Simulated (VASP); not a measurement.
# Ni (Fm-3m) in VASP: notebook, part 2 of 2

VASP 6.6.1. Earlier steps stand in the parts before.

## (5) Single point, PBE (10.82 Å³/atom)

This run uses another cell than the first one, of 10.82 Å³/atom.

INCAR

```
ALGO = Fast
EDIFF = 1E-6
ENCUT = 520
GGA = PE
ISIF = 2
ISMEAR = 0
LASPH = T
LCHARG = T
LELF = T
LREAL = F
LVHAR = T
LWAVE = F
NBANDS = 11
NELM = 80
PREC = Accurate
SIGMA = 0.05
```

KPOINTS

```
k-points
0
Gamma
  22 22 22
```

POSCAR

```
Ni
1.0
    0.0000000000      1.7554322849      1.7554322849
    1.7554322849      0.0000000000      1.7554322849
    1.7554322849      1.7554322849      0.0000000000
Ni
1
Direct
    0.0000000000      0.0000000000      0.0000000000
```

Potentials or basis: VASP PAW PBE potentials, release 64 (Ni).

Started as:

```
$ cat potpaw_PBE.64/Ni/POTCAR > POTCAR
$ mpirun -np 1 vasp_std > vasp.out
```

OUTCAR:

```text
EDIFF = 1E-6
   ENCUT = 520
   GGA = PE
   ISIF = 2
   ISMEAR = 0
   LASPH = T
   LREAL = F
   NELM = 80
   PREC = Accurate

 ion  position               nearest neighbor table
   1  0.000  0.000  0.000-

  LATTYP: Found a face centered cubic cell.
 ALAT       =     3.5108645698

  Lattice vectors:

 A1 = (   0.0000000000,   1.7554322849,   1.7554322849)
 A2 = (   1.7554322849,   0.0000000000,   1.7554322849)
 A3 = (   1.7554322849,   1.7554322849,   0.0000000000)

Analysis of symmetry for initial positions (statically):
=====================================================================
 Subroutine PRICEL returns:
 Original cell was already a primitive cell.

 Routine SETGRP: Setting up the symmetry group for a
 face centered cubic supercell.

 Subroutine GETGRP returns: Found 48 space group operations
 (whereof 48 operations were pure point group operations)
 out of a pool of 48 trial point group operations.

The static configuration has the point symmetry O_h .

Analysis of symmetry for dynamics (positions and initial velocities):
=====================================================================
 Subroutine PRICEL returns:
 Original cell was already a primitive cell.

 Routine SETGRP: Setting up the symmetry group for a
 face centered cubic supercell.

 Subroutine GETGRP returns: Found 48 space group operations
 (whereof 48 operations were pure point group operations)
 out of a pool of 48 trial point group operations.

The dynamic configuration has the point symmetry O_h .

 Subroutine INISYM returns: Found 48 space group operations
 (whereof 48 operations are pure point group operations),
 and found     1 'primitive' translations

----------------------------------------------------------------------------------------

                                     Primitive cell

  volume of cell :      10.8189

  direct lattice vectors                    reciprocal lattice vectors
     0.000000000  1.755432285  1.755432285    -0.284830127  0.284830127  0.284830127
     1.755432285  0.000000000  1.755432285     0.284830127 -0.284830127  0.284830127
     1.755432285  1.755432285  0.000000000     0.284830127  0.284830127 -0.284830127

  length of vectors
     2.482556145  2.482556145  2.482556145     0.493340251  0.493340251  0.493340251

  position of ions in fractional coordinates (direct lattice)
     0.000000000  0.000000000  0.000000000

  ion indices of the primitive-cell ions
   primitive index   ion index
                 1           1

----------------------------------------------------------------------------------------

 KPOINTS: k-points

Automatic generation of k-mesh.
 Grid dimensions read from file:
 generate k-points for:   22   22   22

 Generating k-lattice:

  Cartesian coordinates                     Fractional coordinates (reciprocal lattice)
    -0.012946824  0.012946824  0.012946824     0.045454545  0.000000000  0.000000000
     0.012946824 -0.012946824  0.012946824     0.000000000  0.045454545  0.000000000
     0.012946824  0.012946824 -0.012946824     0.000000000  0.000000000  0.045454545

  Length of vectors
     0.022424557  0.022424557  0.022424557

  Shift w.r.t. Gamma in fractional coordinates (k-lattice)
     0.000000000  0.000000000  0.000000000

 Subroutine IBZKPT returns following result:
 ===========================================

 Found    328 irreducible k-points:

 Following reciprocal coordinates:
            Coordinates               Weight
  0.000000  0.000000  0.000000      1.000000
  0.045455  0.000000  0.000000      8.000000
  0.090909  0.000000  0.000000      8.000000
  0.136364  0.000000  0.000000      8.000000
  0.181818  0.000000  0.000000      8.000000
  0.227273  0.000000  0.000000      8.000000
[... 16 lines left out ...]
  0.500000  0.045455  0.000000     24.000000
 -0.454545  0.045455  0.000000     24.000000
 [... further k-points ...]
   k-points           NKPTS =    328   k-points in BZ     NKDIM =    328   number of bands    NBANDS=     11
   number of dos      NEDOS =    301   number of ions     NIONS =      1
   total plane-waves  NPLWV =   5832
   dimension x,y,z NGX =    18 NGY =   18 NGZ =   18
   dimension x,y,z NGXF=    36 NGYF=   36 NGZF=   36
   ions per type =               1
   NGX,Y,Z   is equivalent  to a cutoff of  12.05, 12.05, 12.05 a.u.
   NGXF,Y,Z  is equivalent  to a cutoff of  24.11, 24.11, 24.11 a.u.
 SYSTEM =  unknown system
   PREC   = accura    normal or accurate (medium, high low for compatibility)
   ISTART =      0    job   : 0-new  1-cont  2-samecut
   ICHARG =      2    charge: 1-file 2-atom 10-const
   ISPIN  =      1    spin polarized calculation?
   LNONCOLLINEAR =      F non collinear calculations
   LSORBIT =      F    spin-orbit coupling
   LASPH  =      T    aspherical Exc in radial PAW
   ENCUT  =  520.0 eV  38.22 Ry    6.18 a.u.   4.62  4.62  4.62*2*pi/ulx,y,z
   NELM   =     80;   NELMIN=  2; NELMDL= -5     # of ELM steps
   EDIFF  = 0.1E-05   stopping-criterion for ELM
   LREAL  =      F    real-space projection
   EDIFFG = 0.1E-04   stopping-criterion for IOM
   NSW    =      0    number of steps for IOM
   IBRION =     -1    ionic relax: 0-MD 1-quasi-New 2-CG
   NFREE  =      0    steps in history (QN), initial steepest desc. (CG)
   ISIF   =      2    stress and relaxation
   ISYM   =      2    0-nonsym 1-usesym 2-fastsym
   POTIM  = 0.5000    time-step for ionic-motion
   TEBEG  =    0.0;   TEEND  =   0.0 temperature during run
   PSTRESS=    0.0 pullay stress
   NELECT =      10.0000    total number of electrons
   NUPDOWN=      -1.0000    fix difference up-down
   EMIN   =  10.00;   EMAX   =-10.00  energy-range for DOS
   EFERMI =   0.00;   METHOD = LEGACY
   ISMEAR =     0;   SIGMA  =   0.05  broadening in eV -4-tet -1-fermi 0-gaus
   EFERMI_NEDOS =   21; number of points for ismear=-14 and -15
   IALGO  =     68    algorithm
   IMIX   =      4    mixing-type and parameters
     AMIX     =   0.40;   BMIX     =  1.00
     AMIX_MAG =   1.60;   BMIX_MAG =  1.00
  volume/ion in A,a.u.               =      10.82        73.01
  Fermi-wavevector in a.u.,A,eV,Ry     =   1.594706  3.013558 34.600822  2.543089
  Thomas-Fermi vector in A             =   2.692739
   LORBIT       =      0    0 simple, 1 ext, 2 COOP (PROOUT), +10 PAW based schemes
   GGA     = PE    functional components
   LHFCALC =     F    Hartree Fock is set to
   AEXX    =    0.0000 exact exchange contribution
   IVDW    =     0    specifies the selected vdW correction
   LEPSILON=     F    determine dielectric tensor
   LRPA    =     F    only Hartree local field effects (RPA)
 non-spin polarized calculation
 RMM-DIIS sequential band-by-band and
 Gauss-broadening in eV      SIGMA  =   0.05
  energy-cutoff  :      520.00
  volume of cell :       10.82
 maximum number of plane-waves:       303
   NGX =  9   NGY =  9   NGZ =  9

 number of electron      10.0000012 magnetization

 Free energy of the ion-electron system (eV)
  ---------------------------------------------------
  ext. energy  EPLUGINS =         0.00000000
  ---------------------------------------------------
  free energy    TOTEN  =        -5.41380348 eV

  energy without entropy =       -5.40778093  energy(sigma->0) =       -5.41079221

 E-fermi :   9.2460     XC(G=0): -13.2876

 val. band max:        9.2428178136   @ k =   0.4545   0.0909   0.0000
 cond. band min:       9.2465120000   @ k =   0.3636   0.2727   0.0909
 fundamental gap:      0.0036941864
 Fermi energy:         9.2459570497

 k-point     1 :       0.0000    0.0000    0.0000
  band No.  band energies     occupation
      1       0.3891      2.00000
      2       7.3984      2.00000
      3       7.3984      2.00000
      4       7.3984      2.00000
      5       8.5050      2.00000
      6       8.5050      2.00000
      7      33.1453      0.00000
      8      37.1233      0.00000
      9      37.1233      0.00000
     10      37.1233      0.00000
     11      40.1430      0.00000
[... 309 lines left out ...]
 k-point    24 :      -0.4545    0.0455    0.0000
  band No.  band energies     occupation
      1       4.8476      2.00000
      2       7.3225      2.00000
      3       7.3859      2.00000
      4       8.5312      2.00000
      5       9.2079      1.71776
      6       9.7723      0.00000
      7      15.6202      0.00000
      8      31.2076      0.00000
      9      33.3829      0.00000
     10      34.0145      0.00000
     11      37.5740      0.00000

 [... further k-points ...]

------------------------ aborting loop because EDIFF is reached ----------------------------------------

  FORCE on cell =-STRESS in cart. coord.  units (eV):
  Direction    XX          YY          ZZ          XY          YZ          ZX
  --------------------------------------------------------------------------------------
  -------------------------------------------------------------------------------------
  Total        0.0117548      0.0117548      0.0117548     -0.0000000      0.0000000     -0.0000000
  in kB        1.7407770      1.7407770      1.7407770     -0.0000000      0.0000000     -0.0000000
  external PRESSURE =       1.7407770 kB  Pullay stress =       0.0000000 kB

 VOLUME and BASIS-vectors are now :
 -----------------------------------------------------------------------------
  energy-cutoff  :      520.00
  volume of cell :       10.82
      direct lattice vectors                 reciprocal lattice vectors
     0.000000000  1.755432285  1.755432285    -0.284830127  0.284830127  0.284830127
     1.755432285  0.000000000  1.755432285     0.284830127 -0.284830127  0.284830127
     1.755432285  1.755432285  0.000000000     0.284830127  0.284830127 -0.284830127

 POSITION                                       TOTAL-FORCE (eV/Angst)
 -----------------------------------------------------------------------------------
      0.00000      0.00000      0.00000         0.000000      0.000000      0.000000
 -----------------------------------------------------------------------------------
    total drift:                                0.000000     -0.000000     -0.000000

  FREE ENERGIE OF THE ION-ELECTRON SYSTEM (eV)
  ---------------------------------------------------
  free  energy   TOTEN  =        -5.4138034831 eV

  energy  without entropy=       -5.4077809338  energy(sigma->0) =       -5.41079221
```

OSZICAR:

```text
N       E                     dE             d eps       ncg     rms          rms(c)
DAV:   1     0.290139748334E+02    0.29014E+02   -0.49102E+03  7414   0.125E+03
DAV:   2    -0.548305699618E+01   -0.34497E+02   -0.32710E+02  7468   0.173E+02
DAV:   3    -0.645378549165E+01   -0.97073E+00   -0.95446E+00  8053   0.332E+01
DAV:   4    -0.646202904747E+01   -0.82436E-02   -0.82401E-02  8092   0.274E+00
DAV:   5    -0.646219087819E+01   -0.16183E-03   -0.16183E-03  8163   0.374E-01    0.974E+00
RMM:   6    -0.575949431329E+01    0.70270E+00   -0.32191E+00  8828   0.261E+01    0.633E+00
RMM:   7    -0.543750159025E+01    0.32199E+00   -0.49928E-01  8712   0.103E+01    0.194E+00
RMM:   8    -0.541579615159E+01    0.21705E-01   -0.10089E-02 10298   0.986E-01    0.446E-01
RMM:   9    -0.541384952237E+01    0.19466E-02   -0.26349E-03  9425   0.775E-01    0.106E-01
RMM:  10    -0.541381172026E+01    0.37802E-04   -0.40970E-04 10713   0.169E-01    0.597E-02
RMM:  11    -0.541380214442E+01    0.95758E-05   -0.59886E-05 10400   0.865E-02    0.632E-03
RMM:  12    -0.541380316334E+01   -0.10189E-05   -0.17379E-05 10106   0.303E-02    0.553E-03
RMM:  13    -0.541380348311E+01   -0.31977E-06   -0.13298E-06  6220   0.111E-02
   1 F= -.54138035E+01 E0= -.54107922E+01  d E =-.602255E-02
```

Run time: 63 s. Hardware: 1 thread of Intel Xeon 8259CL, shared host; peak memory 0.15 GiB.

Results:

- Free energy: -5.4138 eV
- Pressure: 0.2 GPa
- Band gap on the k mesh: zero (bands 5 and 6 overlap by 0.97 eV)

Levels at points of the mesh, in eV from the Fermi level:
```
           k point  band 3  band 4  band 5  band 6  band 7  band 8
(0.00, 0.00, 0.00)   -1.85   -1.85   -0.74   -0.74   23.90   27.88
(0.50, 0.00, 0.00)   -1.89   -0.12    0.00    0.00    6.13   22.39
(0.50, 0.50, 0.00)   -0.01    0.19    0.19    2.64    9.61   15.09
```

Caveat: the run has no spin polarisation. Spin polarisation is off, so any magnetic state and its effect on volume and gap are missing.

## (6) The runs side by side

| cell | gap on the mesh (eV) | pressure (GPa) |
| --- | --- | --- |
| a = 2.449 Å, angles 60.0°, 1 atom | none | 9.1 |
| a = 2.466 Å, angles 60.0°, 1 atom | none | 4.3 |
| a = 2.480 Å, angles 60.0°, 1 atom | none | 0.8 |
| a = 2.483 Å, angles 60.0°, 1 atom | none | 0.2 |

Alike in all rows: task single point; level PBE; potentials or basis VASP PAW PBE potentials, release 64 (Ni); no spin polarisation; k mesh 22 × 22 × 22; cutoff (eV) 520; smearing gaussian 0.05 eV.

Caveats: the run has no spin polarisation; the cell stands under pressure (at least some runs).

Total energies depend on the potentials used, so only differences within one code and one set of settings carry meaning.
